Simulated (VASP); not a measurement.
# Cu64O (a cell with a defect) in VASP: single point with PBE

Aim: the single point of Cu64O (a cell with a defect) with PBE.

Program: VASP 6.6.1. These are calculated values, not measurements. Logs are shortened: lines on timing, memory, paths and dates and some standing lists are left out, and cuts for length are marked.

### Step 1. The cell of the first run

The cell holds a defect, 65 atoms: a = 10.268 Å, b = 10.268 Å, c = 10.268 Å, α = 60.00°, β = 60.00°, γ = 60.00°.

### Step 2. Single point, PBE

INCAR

```
SYSTEM = Cu64O
ALGO = Normal
EDIFF = 1E-6
ENCUT = 520
GGA = PE
ISIF = 2
ISMEAR = 1
LASPH = .TRUE.
LCHARG = .TRUE.
LELF = .TRUE.
LREAL = Auto
LUSENCCL = .FALSE.
LVHAR = .TRUE.
LWAVE = .FALSE.
NBANDS = 393
NELM = 100
PREC = Accurate
SIGMA = 0.1
```

KPOINTS

```
k-points
0
G
  2 2 2
  0 0 0
```

POSCAR

```
Cu64O
1.0
    0.0000000000      7.2607001300      7.2607001300
    7.2607001300      0.0000000000      7.2607001300
    7.2607001300      7.2607001300      0.0000000000
Cu O
64 1
Direct
    0.0013281777     -0.0008256091      0.0005461595
    0.0012279119     -0.0004808765      0.2501011566
    0.0027035272     -0.0014316113      0.4999310583
    0.0014674205     -0.0006685994      0.7504435388
   -0.0004115306      0.2474101626      0.0030585205
    0.0028902860      0.2496469304      0.2483780445
    0.0027363064      0.2494286319      0.4999946885
   -0.0002191249      0.2472177569      0.7510421726
   -0.0005370694      0.5004958799      0.0031339264
    0.0011791563      0.4996605610      0.2501679545
   -0.0011012712      0.5001794503      0.4983654379
   -0.0388388165      0.5144333099      0.7618347957
    0.0011980250      0.7494364734      0.0005759086
    0.0007285110      0.7495236551      0.2506933860
   -0.0010501742      0.7532440263      0.4983052509
   -0.0002879888      0.7526849893      0.7509308885
    0.2511157970     -0.0057842218      0.0061965787
    0.2527864348     -0.0009846847      0.2503695880
    0.2528839461     -0.0009713251      0.4994959763
    0.2510983056     -0.0058625889      0.7507674745
    0.2535708633      0.2466045929      0.0036006170
    0.2527414667      0.2483055308      0.2503631836
    0.2529276058      0.2467580905      0.4984630181
    0.2665780800      0.2139034077      0.7606944786
    0.2510346754      0.4987791033      0.0058452352
    0.2509158852      0.4987054878      0.2475813582
    0.2614958566      0.5091157786      0.4714012339
    0.2652720076      0.5094038362      0.7601607836
    0.2501665084      0.7490649528      0.0018377016
    0.2509314484      0.7531615274      0.2475510581
    0.2527337539      0.7523508618      0.4985150103
    0.2510228308      0.7540130293      0.7507305635
    0.5022112792     -0.0013031112      0.0003416337
    0.5026040099     -0.0012934014      0.2503436263
    0.5017118783     -0.0012582120      0.5011982915
    0.5072365521     -0.0061526436      0.7506063331
    0.5022586575      0.2489239974      0.0004049885
    0.5020365715      0.2486020587      0.2506241778
    0.5058255312      0.2470171565      0.4982533964
    0.5067474808      0.2466019072      0.7504998695
    0.5005897413      0.4983794862      0.0020402991
    0.5050570791      0.4986977750      0.2478868384
    0.5056267900      0.4993658236      0.4983644050
    0.5066905304      0.4986247793      0.7505902878
    0.5005916695      0.7491167384      0.0020989711
    0.5019464975      0.7491006243      0.2506442860
    0.5016753116      0.7487900482      0.5010935495
    0.5004880294      0.7491975157      0.7511817597
    0.7516074073     -0.0010240059      0.0008339416
    0.7513738899     -0.0010381230      0.2503304733
    0.7520268572     -0.0004563609      0.4991333391
    0.7526421560     -0.0007616345      0.7504708778
    0.7514272594      0.2495464580      0.0002655391
    0.7520915893      0.2485307846      0.2501455049
    0.7523551314      0.2492482774      0.4997206791
    0.7526397458      0.2482191067      0.7504461557
    0.7447910536      0.4990775593      0.0074190504
    0.7519829909      0.4997676443      0.2502163658
    0.7519292771      0.4998144717      0.4992148051
    0.7444594740      0.4989970575      0.7508205686
    0.7513445539      0.7491833298      0.0002278706
    0.7513301613      0.7497829276      0.2503316440
    0.7508187093      0.7490734230      0.5015141012
    0.7443028087      0.7562596446      0.7508107211
    0.1821885598      0.4353934804      0.6951513504
```

Potentials or basis: VASP PAW PBE potentials, release 64 (Cu, O).

Launch:

```sh
cat potpaw_PBE.64/Cu/POTCAR potpaw_PBE.64/O/POTCAR > POTCAR
mpirun -np 1 vasp_std > vasp.out
```

OUTCAR:

```text
SYSTEM = Cu64O
   EDIFF = 1E-6
   ENCUT = 520
   GGA = PE
   ISIF = 2
   ISMEAR = 1
   LASPH = .TRUE.
   LREAL = Auto
   NELM = 100
   PREC = Accurate

 ion  position               nearest neighbor table
   1  0.001  0.999  0.001-   5 2.55   8 2.55  29 2.56  49 2.56   2 2.56  13 2.56  20 2.57  50 2.57
                            14 2.57   4 2.57  53 2.57  17 2.57
   2  0.001  1.000  0.250-  17 2.54  15 2.54   5 2.54  30 2.55  54 2.56  51 2.56   1 2.56  14 2.57
                            50 2.57   3 2.57   6 2.57  18 2.58
   3  0.003  0.999  0.500-  15 2.55  31 2.55  16 2.55  18 2.57   2 2.57  19 2.57   4 2.57  52 2.57
                            55 2.57  51 2.57   7 2.58   6 2.58
   4  0.001  0.999  0.750-  20 2.54  16 2.54   8 2.54  32 2.54  56 2.56  52 2.56   1 2.57  13 2.57
                            49 2.57   7 2.57   3 2.57  19 2.58
   5  1.000  0.247  0.003-  54 2.54   2 2.54   6 2.55  53 2.55   1 2.55   8 2.59  17 2.59   9 2.60
                            57 2.60  21 2.61  12 2.63  24 2.63
   6  0.003  0.250  0.248-  21 2.54   9 2.55   5 2.55  10 2.57   2 2.57  22 2.57  18 2.57  54 2.57
                            58 2.57  55 2.58   3 2.58   7 2.58
   7  0.003  0.249  0.500-  11 2.55  23 2.55   8 2.55  22 2.57  10 2.57  19 2.57   4 2.57  56 2.57
                            59 2.57  55 2.57   3 2.58   6 2.58
   8  1.000  0.247  0.751-  56 2.54   4 2.54   7 2.55   1 2.55  53 2.55   5 2.59  20 2.59  11 2.60
                            23 2.60  60 2.60  12 2.62  24 2.63
   9  0.999  0.500  0.003-  58 2.54  10 2.54   6 2.55  61 2.55  13 2.55  25 2.59  16 2.59   5 2.60
[... 96 lines left out ...]
                             5 2.60   9 2.60  60 2.64  64 2.64
  58  0.752  0.500  0.250-  57 2.53  43 2.54   9 2.54  42 2.55  59 2.56  10 2.56  46 2.56  61 2.56
                            62 2.56  55 2.57   6 2.57  54 2.58
  59  0.752  0.500  0.499-  11 2.53  43 2.54  60 2.54  44 2.55  58 2.56  10 2.56  62 2.56  47 2.56
                            63 2.57  55 2.57   7 2.57  56 2.58
  60  0.744  0.499  0.751-  12 2.37  44 2.44  56 2.54  48 2.54  59 2.54  41 2.54  53 2.56  63 2.56
                            11 2.60   8 2.60  57 2.64  64 2.64
  61  0.751  0.749  0.000-   9 2.55  16 2.56  33 2.56  64 2.56  58 2.56  45 2.57  57 2.57  46 2.57
                            52 2.57  13 2.57  49 2.57  62 2.57
  62  0.751  0.750  0.250-  34 2.55  50 2.56  49 2.56  59 2.56  14 2.56  46 2.56  58 2.56  13 2.57
                            10 2.57  47 2.57  61 2.57  63 2.57
  63  0.751  0.749  0.502-  11 2.55  15 2.55  35 2.56  47 2.56  64 2.56  60 2.56  59 2.57  51 2.57
                            48 2.57  14 2.57  50 2.57  62 2.57
  64  0.744  0.756  0.751-  12 2.36  36 2.44  52 2.54  48 2.54  51 2.54  45 2.54  61 2.56  63 2.56
                            15 2.60  16 2.61  57 2.64  60 2.64
  65  0.182  0.435  0.695-  12 1.85  24 1.86  28 1.86  27 1.88

  LATTYP: Found a face centered cubic cell.
 ALAT       =    14.5214002600

  Lattice vectors:

 A1 = (   0.0000000000,   7.2607001300,   7.2607001300)
 A2 = (   7.2607001300,   0.0000000000,   7.2607001300)
 A3 = (   7.2607001300,   7.2607001300,   0.0000000000)

Analysis of symmetry for initial positions (statically):
=====================================================================
 Subroutine PRICEL returns:
 Original cell was already a primitive cell.

 Routine SETGRP: Setting up the symmetry group for a
 face centered cubic supercell.

 Subroutine GETGRP returns: Found  1 space group operations
 (whereof  1 operations were pure point group operations)
 out of a pool of 48 trial point group operations.

The static configuration has the point symmetry C_1 .

Analysis of symmetry for dynamics (positions and initial velocities):
=====================================================================
 Subroutine PRICEL returns:
 Original cell was already a primitive cell.

 Routine SETGRP: Setting up the symmetry group for a
 face centered cubic supercell.

 Subroutine GETGRP returns: Found  1 space group operations
 (whereof  1 operations were pure point group operations)
 out of a pool of 48 trial point group operations.

The dynamic configuration has the point symmetry C_1 .

 Subroutine INISYM returns: Found  1 space group operations
 (whereof  1 operations are pure point group operations),
 and found     1 'primitive' translations

----------------------------------------------------------------------------------------

                                     Primitive cell

[... 172 lines left out ...]
            Coordinates               Weight
  0.000000  0.000000  0.000000      1.000000
  0.500000  0.000000  0.000000      1.000000
  0.000000  0.500000  0.000000      1.000000
  0.000000  0.000000  0.500000      1.000000
  0.500000  0.500000  0.500000      1.000000
  0.500000  0.500000  0.000000      1.000000
  0.000000  0.500000  0.500000      1.000000
  0.500000  0.000000  0.500000      1.000000
   k-points           NKPTS =      8   k-points in BZ     NKDIM =      8   number of bands    NBANDS=    393
   number of dos      NEDOS =    301   number of ions     NIONS =     65
   total plane-waves  NPLWV = 512000
   dimension x,y,z NGX =    80 NGY =   80 NGZ =   80
   dimension x,y,z NGXF=   160 NGYF=  160 NGZF=  160
   ions per type =              64   1
   NGX,Y,Z   is equivalent  to a cutoff of  12.95, 12.95, 12.95 a.u.
   NGXF,Y,Z  is equivalent  to a cutoff of  25.90, 25.90, 25.90 a.u.
 SYSTEM =  Cu64O
   PREC   = accura    normal or accurate (medium, high low for compatibility)
   ISTART =      0    job   : 0-new  1-cont  2-samecut
   ICHARG =      2    charge: 1-file 2-atom 10-const
   ISPIN  =      1    spin polarized calculation?
   LNONCOLLINEAR =      F non collinear calculations
   LSORBIT =      F    spin-orbit coupling
   LASPH  =      T    aspherical Exc in radial PAW
   ENCUT  =  520.0 eV  38.22 Ry    6.18 a.u.  19.09 19.09 19.09*2*pi/ulx,y,z
   NELM   =    100;   NELMIN=  2; NELMDL= -5     # of ELM steps
   EDIFF  = 0.1E-05   stopping-criterion for ELM
   LREAL  =      T    real-space projection
   EDIFFG = 0.1E-04   stopping-criterion for IOM
   NSW    =      0    number of steps for IOM
   IBRION =     -1    ionic relax: 0-MD 1-quasi-New 2-CG
   NFREE  =      0    steps in history (QN), initial steepest desc. (CG)
   ISIF   =      2    stress and relaxation
   ISYM   =      2    0-nonsym 1-usesym 2-fastsym
   POTIM  = 0.5000    time-step for ionic-motion
   TEBEG  =    0.0;   TEEND  =   0.0 temperature during run
   PSTRESS=    0.0 pullay stress
   NELECT =     710.0000    total number of electrons
   NUPDOWN=      -1.0000    fix difference up-down
   EMIN   =  10.00;   EMAX   =-10.00  energy-range for DOS
   EFERMI =   0.00;   METHOD = LEGACY
   ISMEAR =     1;   SIGMA  =   0.10  broadening in eV -4-tet -1-fermi 0-gaus
   EFERMI_NEDOS =   21; number of points for ismear=-14 and -15
   IALGO  =     38    algorithm
   IMIX   =      4    mixing-type and parameters
     AMIX     =   0.40;   BMIX     =  1.00
     AMIX_MAG =   1.60;   BMIX_MAG =  1.00
  volume/ion in A,a.u.               =      11.78        79.48
  Fermi-wavevector in a.u.,A,eV,Ry     =   1.596513  3.016972 34.679259  2.548854
  Thomas-Fermi vector in A             =   2.694264
   LORBIT       =      0    0 simple, 1 ext, 2 COOP (PROOUT), +10 PAW based schemes
   GGA     = PE    functional components
   LHFCALC =     F    Hartree Fock is set to
   AEXX    =    0.0000 exact exchange contribution
   IVDW    =     0    specifies the selected vdW correction
   LEPSILON=     F    determine dielectric tensor
   LRPA    =     F    only Hartree local field effects (RPA)
 non-spin polarized calculation
 Methfessel and Paxton  Order N= 1 SIGMA  =   0.10
  energy-cutoff  :      520.00
  volume of cell :      765.54
 maximum number of plane-waves:     20678
 NGX is ok and might be reduce to    80

 number of electron     709.9999967 magnetization

 Free energy of the ion-electron system (eV)
  ---------------------------------------------------
  ext. energy  EPLUGINS =         0.00000000
  ---------------------------------------------------
  free energy    TOTEN  =      -241.22365192 eV

  energy without entropy =     -241.29437751  energy(sigma->0) =     -241.24722712

 E-fermi :   7.4633     XC(G=0): -12.6934

 val. band max:        7.3969231274   @ k =   0.5000   0.5000   0.5000
 cond. band min:       7.5078187951   @ k =   0.0000   0.0000   0.0000
 fundamental gap:      0.1108956678
 Fermi energy:         7.4633263828

 k-point     1 :       0.0000    0.0000    0.0000
  band No.  band energies     occupation
      1     -12.2124      2.00000
      2      -1.7084      2.00000
      3      -0.0229      2.00000
      4       0.0110      2.00000
      5       0.0303      2.00000
      6       0.2873      2.00000
[... 2949 lines left out ...]
    366       9.5727      0.00000
    367       9.5792      0.00000
 [bands above 367 left out]

------------------------ aborting loop because EDIFF is reached ----------------------------------------

  FORCE on cell =-STRESS in cart. coord.  units (eV):
  Direction    XX          YY          ZZ          XY          YZ          ZX
  --------------------------------------------------------------------------------------
  -------------------------------------------------------------------------------------
  Total       18.0874545     18.1705370     18.0450727     -0.6621666      0.4567257      0.0149823
  in kB       37.8549378     38.0288198     37.7662377     -1.3858377      0.9558738      0.0313563
  external PRESSURE =      37.8833318 kB  Pullay stress =       0.0000000 kB

 VOLUME and BASIS-vectors are now :
 -----------------------------------------------------------------------------
  energy-cutoff  :      520.00
  volume of cell :      765.54
      direct lattice vectors                 reciprocal lattice vectors
     0.000000000  7.260700130  7.260700130    -0.068863882  0.068863882  0.068863882
     7.260700130  0.000000000  7.260700130     0.068863882 -0.068863882  0.068863882
     7.260700130  7.260700130  0.000000000     0.068863882  0.068863882 -0.068863882

 POSITION                                       TOTAL-FORCE (eV/Angst)
 -----------------------------------------------------------------------------------
      7.25867      0.01361      7.26435        -0.001166      0.001675      0.002738
      9.07312      1.82483      7.26612         0.001442      0.000496     -0.003914
     10.88016      3.64948      7.26994         0.000335      0.003090     -0.005853
     12.70459      5.45940      7.26650         0.004254      0.003493     -0.004072
      1.81858      7.27992      9.05408         0.003131      0.002257      0.004793
      3.61601      1.82438      1.83360         0.006083      0.000608     -0.006178
[... 57 lines left out ...]
     10.94239     10.85557     10.89513        -0.003480     -0.001388      0.005231
      8.20855      6.37010      4.48408        -0.057317     -0.030803      0.092601
 -----------------------------------------------------------------------------------
    total drift:                               -0.003288      0.016662      0.007285

  FREE ENERGIE OF THE ION-ELECTRON SYSTEM (eV)
  ---------------------------------------------------
  free  energy   TOTEN  =      -241.2236519235 eV

  energy  without entropy=     -241.2943775147  energy(sigma->0) =     -241.24722712
```

Wall time 20 min (1 × NVIDIA H100 80GB with 1 thread of AMD EPYC 7R13 (Zen 3), shared host); peak memory 2.8 GiB.

Results:

```
Free energy            : -241.2237 eV
Pressure               : 3.8 GPa
Largest force          : 0.113 eV/Å
Band gap on the k mesh : zero (bands 355 and 356 overlap by 0.18 eV)
```

Forces in eV/Å, atoms in the order of the input:
```
Cu  -0.001  0.002  0.003
Cu   0.001  0.000 -0.004
Cu   0.000  0.003 -0.006
Cu   0.004  0.003 -0.004
Cu   0.003  0.002  0.005
Cu   0.006  0.001 -0.006
Cu   0.006  0.003  0.000
Cu   0.004  0.000  0.007
Cu  -0.004  0.004 -0.005
Cu   0.003  0.001 -0.001
Cu   0.005  0.012  0.002
Cu  -0.027  0.056 -0.003
Cu  -0.002  0.002  0.002
Cu  -0.003  0.007  0.002
Cu  -0.002  0.008 -0.006
Cu  -0.002 -0.002 -0.003
Cu  -0.004  0.009 -0.007
Cu   0.001  0.000 -0.002
Cu   0.003  0.001 -0.003
Cu   0.003  0.000  0.008
Cu   0.002 -0.014 -0.002
Cu   0.003  0.000  0.000
Cu   0.015  0.001 -0.003
Cu  -0.016 -0.007 -0.086
Cu   0.005  0.010  0.005
Cu  -0.003 -0.006 -0.003
Cu  -0.046 -0.041  0.029
Cu   0.075  0.011  0.017
Cu   0.000 -0.004  0.000
Cu   0.003 -0.009  0.003
Cu   0.004 -0.001 -0.008
Cu  -0.006  0.002 -0.002
Cu   0.002 -0.002 -0.002
Cu  -0.002  0.002  0.002
Cu  -0.006 -0.004 -0.001
Cu  -0.003  0.001 -0.001
Cu   0.003 -0.002 -0.001
Cu   0.003 -0.003  0.001
Cu   0.002 -0.004 -0.009
Cu   0.011 -0.003 -0.011
Cu  -0.004 -0.003  0.004
Cu  -0.008 -0.003  0.006
Cu   0.006 -0.002  0.000
Cu   0.003  0.002  0.002
Cu  -0.005 -0.004  0.003
Cu  -0.001 -0.003 -0.001
Cu   0.001 -0.003  0.007
Cu  -0.004 -0.001  0.005
Cu   0.002  0.004 -0.002
Cu  -0.003  0.000 -0.002
Cu   0.005  0.004 -0.004
Cu   0.003 -0.003 -0.007
Cu   0.000  0.003 -0.003
Cu   0.002  0.001 -0.003
Cu   0.007 -0.006 -0.007
Cu   0.008 -0.002 -0.003
Cu   0.002 -0.001 -0.003
Cu   0.002  0.002 -0.002
Cu   0.003  0.004 -0.005
Cu  -0.005  0.001  0.004
Cu   0.004  0.003  0.000
Cu   0.002  0.000  0.003
Cu  -0.004 -0.004  0.004
Cu  -0.003 -0.001  0.005
O   -0.057 -0.031  0.093
```

Caveat: the k points lie up to 0.37 Å⁻¹ apart.

The gap in the log of VASP goes by the Fermi energy; the results here count the filled bands.